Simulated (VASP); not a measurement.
# Al in VASP: single point with PBEsol

Aim: the single point of Al with PBEsol.

Program: VASP 6.6.1. These are calculated values, not measurements. Logs are shortened: lines on timing, memory, paths and dates and some standing lists are left out, and cuts for length are marked.

## (1) The cell of the first run

The cell holds a slab with vacuum, 4 atoms: a = 2.926 Å, b = 2.926 Å, c = 29.604 Å, α = 90.00°, β = 90.00°, γ = 120.00°.

## (2) Single point, PBEsol

Contents of INCAR:

```
SYSTEM = Al
ALGO = Normal ; DIPOL = 0.5 0.5 0.682
EDIFF = 1E-6 ; ENCUT = 400
GGA = PS ; GGA_COMPAT = .FALSE.
IDIPOL = 3 ; ISIF = 2
ISMEAR = 1 ; LASPH = .TRUE.
LCHARG = .FALSE. ; LDIPOL = .TRUE.
LREAL = .FALSE. ; LWAVE = .FALSE.
NBANDS = 14 ; NELM = 120
NELMDL = -8 ; PREC = Accurate
SIGMA = 0.1
```

Contents of KPOINTS:

```
k-points
0
G
  21 21 1
  0 0 0
```

Contents of POSCAR:

```
Al
1.0
    2.9261087191      0.0000000000      0.0000000000
   -1.4630543596      2.5340844850      0.0000000000
    0.0000000000      0.0000000000     29.6040166099
Al
4
Direct
    0.6666666667      0.3333333333      0.5691683886
    0.3333333333      0.6666666667      0.6452663542
    0.0000000000      0.0000000000      0.7192277314
    0.6666666667      0.3333333333      0.7946217587
```

Potentials or basis: VASP PAW PBE potentials, release 64 (Al).

Started as:

```
$ cat potpaw_PBE.64/Al/POTCAR > POTCAR
$ mpirun -np 1 vasp_std > vasp.out
```

OUTCAR:

```text
SYSTEM = Al
   EDIFF = 1E-6
   ENCUT = 400
   GGA = PS
   ISIF = 2
   ISMEAR = 1
   LASPH = .TRUE.
   LREAL = .FALSE.
   NELM = 120
   NELMDL = -8
   PREC = Accurate

 ion  position               nearest neighbor table
   1  0.667  0.333  0.569-   2 2.82   2 2.82   2 2.82
   2  0.333  0.667  0.645-   3 2.77   3 2.77   3 2.77   1 2.82   1 2.82   1 2.82
   3  0.000  0.000  0.719-   2 2.77   2 2.77   2 2.77   4 2.80   4 2.80   4 2.80
   4  0.667  0.333  0.795-   3 2.80   3 2.80   3 2.80

  LATTYP: Found a hexagonal cell.
 ALAT       =     2.9261087191
 C/A-ratio  =    10.1171964038

  Lattice vectors:

 A1 = (   2.9261087191,   0.0000000000,   0.0000000000)
 A2 = (  -1.4630543596,   2.5340844850,   0.0000000000)
 A3 = (   0.0000000000,   0.0000000000,  29.6040166099)

Analysis of symmetry for initial positions (statically):
=====================================================================
 Subroutine PRICEL returns:
 Original cell was already a primitive cell.

 Routine SETGRP: Setting up the symmetry group for a
 hexagonal supercell.

 Subroutine GETGRP returns: Found  6 space group operations
 (whereof  6 operations were pure point group operations)
 out of a pool of 24 trial point group operations.

The static configuration has the point symmetry C_3v.

Analysis of symmetry for dynamics (positions and initial velocities):
=====================================================================
 Subroutine PRICEL returns:
 Original cell was already a primitive cell.

 Routine SETGRP: Setting up the symmetry group for a
 hexagonal supercell.

 Subroutine GETGRP returns: Found  6 space group operations
 (whereof  6 operations were pure point group operations)
 out of a pool of 24 trial point group operations.

The dynamic configuration has the point symmetry C_3v.

 Subroutine INISYM returns: Found  6 space group operations
 (whereof  6 operations are pure point group operations),
 and found     1 'primitive' translations

----------------------------------------------------------------------------------------

                                     Primitive cell

  volume of cell :     219.5140

  direct lattice vectors                    reciprocal lattice vectors
     2.926108719  0.000000000  0.000000000     0.341750801  0.197309917  0.000000000
    -1.463054360  2.534084485  0.000000000     0.000000000  0.394619834  0.000000000
     0.000000000  0.000000000 29.604016610     0.000000000  0.000000000  0.033779200

  length of vectors
     2.926108719  2.926108719 29.604016610     0.394619834  0.394619834  0.033779200

  position of ions in fractional coordinates (direct lattice)
     0.666666667  0.333333333  0.569168389
     0.333333333  0.666666667  0.645266354
     0.000000000  0.000000000  0.719227731
     0.666666667  0.333333333  0.794621759

  ion indices of the primitive-cell ions
   primitive index   ion index
                 1           1
                 2           2
                 3           3
                 4           4

----------------------------------------------------------------------------------------

 KPOINTS: k-points

Automatic generation of k-mesh.
 Grid dimensions read from file:
 generate k-points for:   21   21    1

 Generating k-lattice:

  Cartesian coordinates                     Fractional coordinates (reciprocal lattice)
     0.016273848  0.009395710  0.000000000     0.047619048 -0.000000000  0.000000000
     0.000000000  0.018791421  0.000000000     0.000000000  0.047619048  0.000000000
     0.000000000  0.000000000  0.033779200     0.000000000  0.000000000  1.000000000

  Length of vectors
     0.018791421  0.018791421  0.033779200

  Shift w.r.t. Gamma in fractional coordinates (k-lattice)
     0.000000000  0.000000000  0.000000000

 Subroutine IBZKPT returns following result:
 ===========================================

 Found     48 irreducible k-points:

 Following reciprocal coordinates:
            Coordinates               Weight
  0.000000  0.000000  0.000000      1.000000
  0.047619  0.000000  0.000000      6.000000
  0.095238  0.000000  0.000000      6.000000
  0.142857  0.000000  0.000000      6.000000
  0.190476  0.000000  0.000000      6.000000
  0.238095  0.000000  0.000000      6.000000
[... 16 lines left out ...]
  0.142857  0.095238  0.000000     12.000000
  0.190476  0.095238  0.000000     12.000000
 [... further k-points ...]
   k-points           NKPTS =     48   k-points in BZ     NKDIM =     48   number of bands    NBANDS=     14
   number of dos      NEDOS =    301   number of ions     NIONS =      4
   total plane-waves  NPLWV =  78400
   dimension x,y,z NGX =    20 NGY =   20 NGZ =  196
   dimension x,y,z NGXF=    40 NGYF=   40 NGZF=  392
   ions per type =               4
   NGX,Y,Z   is equivalent  to a cutoff of  11.36, 11.36, 11.01 a.u.
   NGXF,Y,Z  is equivalent  to a cutoff of  22.73, 22.73, 22.01 a.u.
 SYSTEM =  Al
   PREC   = accura    normal or accurate (medium, high low for compatibility)
   ISTART =      0    job   : 0-new  1-cont  2-samecut
   ICHARG =      2    charge: 1-file 2-atom 10-const
   ISPIN  =      1    spin polarized calculation?
   LNONCOLLINEAR =      F non collinear calculations
   LSORBIT =      F    spin-orbit coupling
   LASPH  =      T    aspherical Exc in radial PAW
   ENCUT  =  400.0 eV  29.40 Ry    5.42 a.u.   4.77  4.77 48.28*2*pi/ulx,y,z
   NELM   =    120;   NELMIN=  2; NELMDL= -8     # of ELM steps
   EDIFF  = 0.1E-05   stopping-criterion for ELM
   LREAL  =      F    real-space projection
[... 7 lines left out ...]
   TEBEG  =    0.0;   TEEND  =   0.0 temperature during run
   PSTRESS=    0.0 pullay stress
   NELECT =      12.0000    total number of electrons
   NUPDOWN=      -1.0000    fix difference up-down
   EMIN   =  10.00;   EMAX   =-10.00  energy-range for DOS
   EFERMI =   0.00;   METHOD = LEGACY
   ISMEAR =     1;   SIGMA  =   0.10  broadening in eV -4-tet -1-fermi 0-gaus
   EFERMI_NEDOS =   21; number of points for ismear=-14 and -15
   IALGO  =     38    algorithm
   IMIX   =      4    mixing-type and parameters
     AMIX     =   0.40;   BMIX     =  1.00
     AMIX_MAG =   1.60;   BMIX_MAG =  1.00
  volume/ion in A,a.u.               =      54.88       370.34
  Fermi-wavevector in a.u.,A,eV,Ry     =   0.621319  1.174122  5.252353  0.386037
  Thomas-Fermi vector in A             =   1.680781
   LORBIT       =      0    0 simple, 1 ext, 2 COOP (PROOUT), +10 PAW based schemes
   GGA     = PS    functional components
   LHFCALC =     F    Hartree Fock is set to
   AEXX    =    0.0000 exact exchange contribution
   IVDW    =     0    specifies the selected vdW correction
   LEPSILON=     F    determine dielectric tensor
   LRPA    =     F    only Hartree local field effects (RPA)
 non-spin polarized calculation
 Methfessel and Paxton  Order N= 1 SIGMA  =   0.10
  energy-cutoff  :      400.00
  volume of cell :      219.51
 maximum number of plane-waves:      4021
 NGX is ok and might be reduce to    20

 dipolmoment           0.000000      0.000000     -0.001688 electrons x Angstroem

 number of electron      12.0000000 magnetization

 dipolmoment           0.000000      0.000000      0.000431 electrons x Angstroem

 Free energy of the ion-electron system (eV)
  ---------------------------------------------------
  ext. energy  EPLUGINS =         0.00000000
  ---------------------------------------------------
  free energy    TOTEN  =       -15.39350959 eV

  energy without entropy =      -15.39421216  energy(sigma->0) =      -15.39374378

 E-fermi :  -0.3220     XC(G=0):  -3.7155

 val. band max:       -0.3482925095   @ k =   0.3333   0.1905   0.0000
 cond. band min:      -0.3129602582   @ k =   0.2381   0.1905   0.0000
 fundamental gap:      0.0353322513
 Fermi energy:        -0.3220340782

 k-point     1 :       0.0000    0.0000    0.0000
  band No.  band energies     occupation
      1     -11.1094      2.00000
      2      -9.9098      2.00000
      3      -8.1725      2.00000
      4      -5.6876      2.00000
      5      -3.3489      2.00000
      6      -0.2350     -0.01168
      7       2.2072      0.00000
      8       3.4012      0.00000
      9       3.6258      0.00000
     10       4.2993      0.00000
     11       4.3605      0.00000
     12       5.6716      0.00000
     13       5.7427      0.00000
     14       7.5313      0.00000

 k-point     2 :       0.0476    0.0000    0.0000
  band No.  band energies     occupation
      1     -11.0573      2.00000
      2      -9.8580      2.00000
      3      -8.1212      2.00000
      4      -5.6363      2.00000
      5      -3.3001      2.00000
      6      -0.1865     -0.06656
      7       2.2558      0.00000
      8       3.4526      0.00000
      9       3.6785      0.00000
     10       4.3498      0.00000
     11       4.4121      0.00000
     12       5.7208      0.00000
     13       5.7906      0.00000
     14       7.5632      0.00000
[... 343 lines left out ...]
      1     -10.1225      2.00000
      2      -8.9289      2.00000
      3      -7.2004      2.00000
      4      -4.7188      2.00000
      5      -2.4260      2.00000
      6       0.6521     -0.00000
      7       2.9285      0.00000
      8       3.6442      0.00000
      9       4.2976      0.00000
     10       4.5740      0.00000
     11       4.5912      0.00000
     12       4.6930      0.00000
     13       5.3169      0.00000
     14       5.3809      0.00000

 k-point    24 :       0.1905    0.0952    0.0000
  band No.  band energies     occupation
      1      -9.6574      2.00000
      2      -8.4666      2.00000
      3      -6.7426      2.00000
      4      -4.2647      2.00000
      5      -1.9930      2.00000
      6       0.9662     -0.00000
      7       1.9591      0.00000
      8       3.0502      0.00000
      9       3.4862      0.00000
     10       4.0697      0.00000
     11       4.5573      0.00000
     12       4.9088      0.00000
     13       5.1010      0.00000
     14       5.1393      0.00000

 [... further k-points ...]

------------------------ aborting loop because EDIFF is reached ----------------------------------------

 vacuum level on the upper side and lower side of the slab       (xc-potential included)        -0.108        -0.121

  FORCE on cell =-STRESS in cart. coord.  units (eV):
  Direction    XX          YY          ZZ          XY          YZ          ZX
  --------------------------------------------------------------------------------------
  -------------------------------------------------------------------------------------
  Total       -2.1568180     -2.1568180      0.3785591      0.0000000      0.0000000      0.0000000
  in kB      -15.7420718    -15.7420718      2.7630073      0.0000000      0.0000000      0.0000000
  external PRESSURE =      -9.5737121 kB  Pullay stress =       0.0000000 kB

 VOLUME and BASIS-vectors are now :
 -----------------------------------------------------------------------------
  energy-cutoff  :      400.00
  volume of cell :      219.51
      direct lattice vectors                 reciprocal lattice vectors
     2.926108719  0.000000000  0.000000000     0.341750801  0.197309917  0.000000000
    -1.463054360  2.534084485  0.000000000     0.000000000  0.394619834  0.000000000
     0.000000000  0.000000000 29.604016610     0.000000000  0.000000000  0.033779200

 POSITION                                       TOTAL-FORCE (eV/Angst)
 -----------------------------------------------------------------------------------
      1.46305      0.84469     16.84967        -0.000000      0.000000      0.000732
     -0.00000      1.68939     19.10248         0.000000      0.000000     -0.110297
      0.00000      0.00000     21.29203        -0.000000     -0.000000      0.042151
      1.46305      0.84469     23.52400         0.000000     -0.000000      0.067413
 -----------------------------------------------------------------------------------
    total drift:                                0.000000      0.000000     -0.000026

  FREE ENERGIE OF THE ION-ELECTRON SYSTEM (eV)
  ---------------------------------------------------
  free  energy   TOTEN  =       -15.3935095893 eV

  energy  without entropy=      -15.3942121568  energy(sigma->0) =      -15.39374378

 vacuum level on the upper side and lower side of the slab         3.516         3.502
```

Run time: 3.3 min. Hardware: 1 thread of Intel Xeon 8481C, shared host; peak memory 0.29 GiB.

What came out:

```
Free energy            : -15.3935 eV
Largest force          : 0.110 eV/Å
Band gap on the k mesh : zero (bands 6 and 7 overlap by 2.42 eV)
```

Forces on the atoms (eV/Å):
```
Al   0.000  0.000  0.001
Al   0.000  0.000 -0.110
Al   0.000  0.000  0.042
Al   0.000  0.000  0.067
```

Caveat: the PAW data sets were made with another functional, which shifts forces and pressure a little.

The gap in the log of VASP goes by the Fermi energy; the results here count the filled bands.